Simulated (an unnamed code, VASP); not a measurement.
**Sn in VASP and in the unnamed code**

POSCAR

```
Sn
1.0
   -1.6912936206      1.7393011766      2.2906073406
    1.6912936206     -1.7393011766      2.2906073406
    1.6912936206      1.7393011766     -2.2906073406
Sn
1
Direct
    0.0000000000      0.0000000000      0.0000000000
```

INCAR.step1

```
PREC     = Accurate       # precision mode
ENCUT    = 520            # plane-wave cutoff, eV
EDIFF    = 1E-5           # SCF threshold, eV
ISMEAR   = -1             # smearing method
SIGMA    = 0.05           # smearing width, eV
LREAL    = False          # projectors in reciprocal space
LASPH    = True           # aspherical terms in the spheres
NELM     = 100            # most SCF steps
ALGO     = Normal         # electronic algorithm
ISIF     = 2              # what is computed and relaxed
LWAVE    = True           # write WAVECAR
LCHARG   = False          # write CHGCAR
NBANDS   = 13             # bands
GGA      = PE             # functional
```

INCAR.step2

```
PREC     = Accurate       # precision mode
ENCUT    = 520            # plane-wave cutoff, eV
EDIFF    = 1E-6           # SCF threshold, eV
ISMEAR   = -1             # smearing method
SIGMA    = 0.05           # smearing width, eV
LREAL    = False          # projectors in reciprocal space
LASPH    = True           # aspherical terms in the spheres
NELM     = 100            # most SCF steps
ALGO     = Normal         # electronic algorithm
ISIF     = 2              # what is computed and relaxed
LWAVE    = False          # write WAVECAR
LCHARG   = False          # write CHGCAR
GGA      = PE             # functional
LHFCALC  = True           # exact exchange
HFSCREEN = 0.2079         # screening, 1/A
PRECFOCK = Normal       
NBANDS   = 13             # bands
ISTART   = 1
```

File KPOINTS:

```
regular mesh
0
Gamma
  6 6 6
```

input

```
crystal:
  lattice:
    - [-1.6912936206, 1.7393011766, 2.2906073406]
    - [1.6912936206, -1.7393011766, 2.2906073406]
    - [1.6912936206, 1.7393011766, -2.2906073406]
  atoms:
    - { symbol: Sn, position: [0.0, 0.0, 0.0] }
hamiltonian:
  xc: hse06
  pseudopotentials: { kind: paw }
kpoints:
  mp_grid: { grid: [6, 6, 6] }
scf:
  occupations: { method: fermi_dirac, width: 0.05 }
output:
  forces: true
  stress: true
  eigenvalues: true
```

Alike in both runs: task single point; functional HSE06; k mesh 6 × 6 × 6; occupations fermi-dirac, width 0.05 eV; no spin polarisation.

```csv
,VASP,unnamed code
version,VASP 6.6.1,unnamed code
potentials or method,"VASP PAW PBE potentials, release 64 (Sn_d)",unnamed-code PAW
plane-wave cutoff (eV),520,420
valence electrons in the cell,14,14
```

The unnamed code gave:

- gap on the k mesh at the Fermi level (eV): none
- pressure (GPa): 1.5
- traceless stress, the component that is largest in VASP (GPa): 3.63

Task: Estimate VASP's values.

Result: gap on the k mesh at the Fermi level (eV): none; pressure (GPa): 1.4; traceless stress, the component that is largest in VASP (GPa): 3.63.

A gap of «none» marks a metal or a gap that the smearing closes.

The k mesh is coarse, so the values compare programs but aren't converged.

Cost of the runs:

|  | VASP | unnamed code |
| --- | --- | --- |
| wall time | not given | 24 s |
| run on | 1 core | 2 threads |
| processor | Intel Xeon 8259CL | AMD EPYC 7R13 (Zen 3) |
| GPUs | none | 1 NVIDIA H100 GPU |
| launch command | `mpirun -np 1 vasp_std > vasp.out` | not recorded |

Each time is that of a single run on a shared host, so it is rough. A run may also have computed things that aren't shown. The unnamed code was a development build. These times show the scale of the cost.
